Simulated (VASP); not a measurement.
# ZnS (F-43m) in VASP: single point with PBE

Aim: the single point of ZnS with PBE.

Everything below comes from runs of VASP 6.6.1. Logs are shortened: lines on timing, memory, paths and dates and some standing lists are left out, and cuts for length are marked.

**1. The cell of the first run**

Symmetry: F-43m, No. 216, cubic system. Conventional cell: a = 5.444 Å, b = 5.444 Å, c = 5.444 Å, α = 90.00°, β = 90.00°, γ = 90.00°. Zn (site symmetry -43m) has 4 S at 2.36 Å within 3.1 Å. Within 3.1 Å of S (site symmetry -43m) lie 4 Zn at 2.36 Å.

**2. Single point, PBE**

File INCAR:

```
ALGO     = Normal         # electronic algorithm
EDIFF    = 1E-6           # SCF threshold, eV
ENCUT    = 500            # plane-wave cutoff, eV
GGA      = PE             # functional
GGA_COMPAT= F            
ISIF     = 2              # what is computed and relaxed
ISMEAR   = 0              # smearing method
LASPH    = T              # aspherical terms in the spheres
LCHARG   = T              # write CHGCAR
LELF     = T              # ELF
LREAL    = F              # projectors in reciprocal space
LVHAR    = T            
LWAVE    = F              # write WAVECAR
NBANDS   = 16             # bands
NELM     = 120            # most SCF steps
PREC     = Accurate       # precision mode
SIGMA    = 0.02           # smearing width, eV
```

File KPOINTS:

```
k-points
0
Gamma
  8 8 8
```

File POSCAR:

```
ZnS
1.0
    0.0000000000      2.7217879900      2.7217879900
    2.7217879900      0.0000000000      2.7217879900
    2.7217879900      2.7217879900      0.0000000000
Zn S
1 1
Direct
    0.0000000000      0.0000000000      0.0000000000
    0.2500000000      0.2500000000      0.2500000000
```

Potentials or basis: VASP PAW PBE potentials, release 64 (Zn, S).

Run with:

```sh
cat potpaw_PBE.64/Zn/POTCAR potpaw_PBE.64/S/POTCAR > POTCAR
mpirun -np 1 vasp_std > vasp.out
```

OUTCAR:

```text
EDIFF = 1E-6
   ENCUT = 500
   GGA = PE
   ISIF = 2
   ISMEAR = 0
   LASPH = T
   LREAL = F
   NELM = 120
   PREC = Accurate

 ion  position               nearest neighbor table
   1  0.000  0.000  0.000-   2 2.36   2 2.36   2 2.36   2 2.36
   2  0.250  0.250  0.250-   1 2.36   1 2.36   1 2.36   1 2.36

  LATTYP: Found a face centered cubic cell.
 ALAT       =     5.4435759800

  Lattice vectors:

 A1 = (   0.0000000000,   2.7217879900,   2.7217879900)
 A2 = (   2.7217879900,   0.0000000000,   2.7217879900)
 A3 = (   2.7217879900,   2.7217879900,   0.0000000000)

Analysis of symmetry for initial positions (statically):
=====================================================================
 Subroutine PRICEL returns:
 Original cell was already a primitive cell.

 Routine SETGRP: Setting up the symmetry group for a
 face centered cubic supercell.

 Subroutine GETGRP returns: Found 24 space group operations
 (whereof 24 operations were pure point group operations)
 out of a pool of 48 trial point group operations.

The static configuration has the point symmetry T_d .

Analysis of symmetry for dynamics (positions and initial velocities):
=====================================================================
 Subroutine PRICEL returns:
 Original cell was already a primitive cell.

 Routine SETGRP: Setting up the symmetry group for a
 face centered cubic supercell.

 Subroutine GETGRP returns: Found 24 space group operations
 (whereof 24 operations were pure point group operations)
 out of a pool of 48 trial point group operations.

The dynamic configuration has the point symmetry T_d .

 Subroutine INISYM returns: Found 24 space group operations
 (whereof 24 operations are pure point group operations),
 and found     1 'primitive' translations

----------------------------------------------------------------------------------------

                                     Primitive cell

  volume of cell :      40.3267

  direct lattice vectors                    reciprocal lattice vectors
     0.000000000  2.721787990  2.721787990    -0.183702773  0.183702773  0.183702773
     2.721787990  0.000000000  2.721787990     0.183702773 -0.183702773  0.183702773
     2.721787990  2.721787990  0.000000000     0.183702773  0.183702773 -0.183702773

  length of vectors
     3.849189489  3.849189489  3.849189489     0.318182536  0.318182536  0.318182536

  position of ions in fractional coordinates (direct lattice)
     0.000000000  0.000000000  0.000000000
     0.250000000  0.250000000  0.250000000

  ion indices of the primitive-cell ions
   primitive index   ion index
                 1           1
                 2           2

----------------------------------------------------------------------------------------

 KPOINTS: k-points

Automatic generation of k-mesh.
 Grid dimensions read from file:
 generate k-points for:    8    8    8

 Generating k-lattice:

  Cartesian coordinates                     Fractional coordinates (reciprocal lattice)
    -0.022962847  0.022962847  0.022962847     0.125000000  0.000000000  0.000000000
     0.022962847 -0.022962847  0.022962847     0.000000000  0.125000000  0.000000000
     0.022962847  0.022962847 -0.022962847     0.000000000  0.000000000  0.125000000

  Length of vectors
     0.039772817  0.039772817  0.039772817

  Shift w.r.t. Gamma in fractional coordinates (k-lattice)
     0.000000000  0.000000000  0.000000000

 Subroutine IBZKPT returns following result:
 ===========================================

 Found     29 irreducible k-points:

 Following reciprocal coordinates:
            Coordinates               Weight
  0.000000  0.000000  0.000000      1.000000
  0.125000  0.000000  0.000000      8.000000
  0.250000  0.000000  0.000000      8.000000
  0.375000  0.000000  0.000000      8.000000
  0.500000  0.000000  0.000000      4.000000
  0.125000  0.125000  0.000000      6.000000
[... 16 lines left out ...]
  0.500000  0.250000  0.125000     48.000000
 -0.375000  0.250000  0.125000     24.000000
 [... further k-points ...]
   k-points           NKPTS =     29   k-points in BZ     NKDIM =     29   number of bands    NBANDS=     16
   number of dos      NEDOS =    301   number of ions     NIONS =      2
   total plane-waves  NPLWV =  21952
   dimension x,y,z NGX =    28 NGY =   28 NGZ =   28
   dimension x,y,z NGXF=    56 NGYF=   56 NGZF=   56
   ions per type =               1   1
   NGX,Y,Z   is equivalent  to a cutoff of  12.09, 12.09, 12.09 a.u.
   NGXF,Y,Z  is equivalent  to a cutoff of  24.19, 24.19, 24.19 a.u.
 SYSTEM =  unknown system
   PREC   = accura    normal or accurate (medium, high low for compatibility)
   ISTART =      0    job   : 0-new  1-cont  2-samecut
   ICHARG =      2    charge: 1-file 2-atom 10-const
   ISPIN  =      1    spin polarized calculation?
   LNONCOLLINEAR =      F non collinear calculations
   LSORBIT =      F    spin-orbit coupling
   LASPH  =      T    aspherical Exc in radial PAW
   ENCUT  =  500.0 eV  36.75 Ry    6.06 a.u.   7.02  7.02  7.02*2*pi/ulx,y,z
   NELM   =    120;   NELMIN=  2; NELMDL= -5     # of ELM steps
   EDIFF  = 0.1E-05   stopping-criterion for ELM
   LREAL  =      F    real-space projection
   EDIFFG = 0.1E-04   stopping-criterion for IOM
   NSW    =      0    number of steps for IOM
   IBRION =     -1    ionic relax: 0-MD 1-quasi-New 2-CG
   NFREE  =      0    steps in history (QN), initial steepest desc. (CG)
   ISIF   =      2    stress and relaxation
   ISYM   =      2    0-nonsym 1-usesym 2-fastsym
   POTIM  = 0.5000    time-step for ionic-motion
   TEBEG  =    0.0;   TEEND  =   0.0 temperature during run
   PSTRESS=    0.0 pullay stress
   NELECT =      18.0000    total number of electrons
   NUPDOWN=      -1.0000    fix difference up-down
   EMIN   =  10.00;   EMAX   =-10.00  energy-range for DOS
   EFERMI =   0.00;   METHOD = LEGACY
   ISMEAR =     0;   SIGMA  =   0.02  broadening in eV -4-tet -1-fermi 0-gaus
   EFERMI_NEDOS =   21; number of points for ismear=-14 and -15
   IALGO  =     38    algorithm
   IMIX   =      4    mixing-type and parameters
     AMIX     =   0.40;   BMIX     =  1.00
     AMIX_MAG =   1.60;   BMIX_MAG =  1.00
  volume/ion in A,a.u.               =      20.16       136.07
  Fermi-wavevector in a.u.,A,eV,Ry     =   1.251127  2.364287 21.297453  1.565319
  Thomas-Fermi vector in A             =   2.385089
   LORBIT       =      0    0 simple, 1 ext, 2 COOP (PROOUT), +10 PAW based schemes
   GGA     = PE    functional components
   LHFCALC =     F    Hartree Fock is set to
   AEXX    =    0.0000 exact exchange contribution
   IVDW    =     0    specifies the selected vdW correction
   LEPSILON=     F    determine dielectric tensor
   LRPA    =     F    only Hartree local field effects (RPA)
 non-spin polarized calculation
 Gauss-broadening in eV      SIGMA  =   0.02
  energy-cutoff  :      500.00
  volume of cell :       40.33
 maximum number of plane-waves:      1036
   NGX = 13   NGY = 13   NGZ = 13

 number of electron      17.9999988 magnetization

 Free energy of the ion-electron system (eV)
  ---------------------------------------------------
  ext. energy  EPLUGINS =         0.00000000
  ---------------------------------------------------
  free energy    TOTEN  =        -6.85211812 eV

  energy without entropy =       -6.85211812  energy(sigma->0) =       -6.85211812

 E-fermi :   2.0295     XC(G=0):  -9.5276

 val. band max:        1.9057611219   @ k =   0.0000   0.0000   0.0000
 cond. band min:       3.9240202805   @ k =   0.0000   0.0000   0.0000
 fundamental gap:      2.0182591586
 Fermi energy:         2.0294639264

 k-point     1 :       0.0000    0.0000    0.0000
  band No.  band energies     occupation
      1     -11.0845      2.00000
      2      -4.3494      2.00000
      3      -4.3494      2.00000
      4      -4.3494      2.00000
      5      -3.8769      2.00000
      6      -3.8769      2.00000
[... 8 lines left out ...]
     15      13.6424      0.00000
     16      13.6533      0.00000

 k-point     2 :       0.1250    0.0000    0.0000
  band No.  band energies     occupation
      1     -10.9722      2.00000
      2      -4.3464      2.00000
      3      -4.3294      2.00000
      4      -4.3294      2.00000
      5      -3.8784      2.00000
      6      -3.8784      2.00000
[... 8 lines left out ...]
     15      13.0596      0.00000
     16      14.4476      0.00000

 k-point     3 :       0.2500    0.0000    0.0000
  band No.  band energies     occupation
      1     -10.6796      2.00000
      2      -4.2951      2.00000
      3      -4.2854      2.00000
      4      -4.2854      2.00000
      5      -3.8753      2.00000
      6      -3.8753      2.00000
[... 8 lines left out ...]
     15      12.8603      0.00000
     16      14.0504      0.00000

 k-point     4 :       0.3750    0.0000    0.0000
  band No.  band energies     occupation
      1     -10.3486      2.00000
      2      -4.2506      2.00000
      3      -4.2506      2.00000
      4      -4.0779      2.00000
      5      -3.8595      2.00000
      6      -3.8595      2.00000
[... 8 lines left out ...]
     15      13.9428      0.00000
     16      13.9428      0.00000

 k-point     5 :       0.5000    0.0000    0.0000
  band No.  band energies     occupation
      1     -10.1971      2.00000
      2      -4.2396      2.00000
      3      -4.2396      2.00000
      4      -3.8483      2.00000
      5      -3.8483      2.00000
      6      -3.6814      2.00000
[... 8 lines left out ...]
     15      15.2563      0.00000
     16      15.2563      0.00000

 k-point     6 :       0.1250    0.1250    0.0000
  band No.  band energies     occupation
      1     -10.9348      2.00000
      2      -4.3660      2.00000
      3      -4.3120      2.00000
      4      -4.3120      2.00000
      5      -3.8923      2.00000
      6      -3.8665      2.00000
[... 8 lines left out ...]
     15      13.8426      0.00000
     16      14.9348      0.00000
[... 267 lines left out ...]
 k-point    21 :       0.5000    0.5000    0.0000
  band No.  band energies     occupation
      1      -9.8991      2.00000
      2      -4.3573      2.00000
      3      -4.0237      2.00000
      4      -4.0237      2.00000
      5      -3.8059      2.00000
      6      -3.6685      2.00000
[... 8 lines left out ...]
     15      15.5906      0.00000
     16      16.3718      0.00000

 k-point    22 :       0.3750    0.2500    0.1250
  band No.  band energies     occupation
      1     -10.4506      2.00000
      2      -4.3186      2.00000
      3      -4.2224      2.00000
      4      -4.1950      2.00000
      5      -3.8972      2.00000
      6      -3.8409      2.00000
[... 8 lines left out ...]
     15      14.6307      0.00000
     16      16.8512      0.00000

 k-point    23 :       0.5000    0.2500    0.1250
  band No.  band energies     occupation
      1     -10.1744      2.00000
      2      -4.2390      2.00000
      3      -4.1925      2.00000
      4      -4.0492      2.00000
      5      -3.8593      2.00000
      6      -3.8045      2.00000
[... 8 lines left out ...]
     15      15.5571      0.00000
     16      16.1401      0.00000

 k-point    24 :      -0.3750    0.2500    0.1250
  band No.  band energies     occupation
      1     -10.0511      2.00000
      2      -4.2253      2.00000
      3      -4.1726      2.00000
      4      -3.9244      2.00000
      5      -3.8645      2.00000
      6      -3.6183      2.00000
[... 8 lines left out ...]
     15      15.2862      0.00000
     16      16.0650      0.00000

 [... further k-points ...]
[... 5 lines left out ...]
  --------------------------------------------------------------------------------------
  -------------------------------------------------------------------------------------
  Total        0.0350552      0.0350552      0.0350552     -0.0000000     -0.0000000      0.0000000
  in kB        1.3927412      1.3927412      1.3927412     -0.0000000     -0.0000000      0.0000000
  external PRESSURE =       1.3927412 kB  Pullay stress =       0.0000000 kB

 VOLUME and BASIS-vectors are now :
 -----------------------------------------------------------------------------
  energy-cutoff  :      500.00
  volume of cell :       40.33
      direct lattice vectors                 reciprocal lattice vectors
     0.000000000  2.721787990  2.721787990    -0.183702773  0.183702773  0.183702773
     2.721787990  0.000000000  2.721787990     0.183702773 -0.183702773  0.183702773
     2.721787990  2.721787990  0.000000000     0.183702773  0.183702773 -0.183702773

 POSITION                                       TOTAL-FORCE (eV/Angst)
 -----------------------------------------------------------------------------------
      0.00000      0.00000      0.00000         0.000000      0.000000     -0.000000
      1.36089      1.36089      1.36089        -0.000000     -0.000000      0.000000
 -----------------------------------------------------------------------------------
    total drift:                                0.000000      0.000000      0.000000

  FREE ENERGIE OF THE ION-ELECTRON SYSTEM (eV)
  ---------------------------------------------------
  free  energy   TOTEN  =        -6.8521181209 eV

  energy  without entropy=       -6.8521181209  energy(sigma->0) =       -6.85211812
```

Run time: 9.2 s. Hardware: 1 thread of Intel Xeon 8481C, shared host; peak memory 0.16 GiB.

What came out:

* Free energy: -6.8521 eV
* Pressure: 0.1 GPa
* Band gap on the k mesh: 2.02 eV
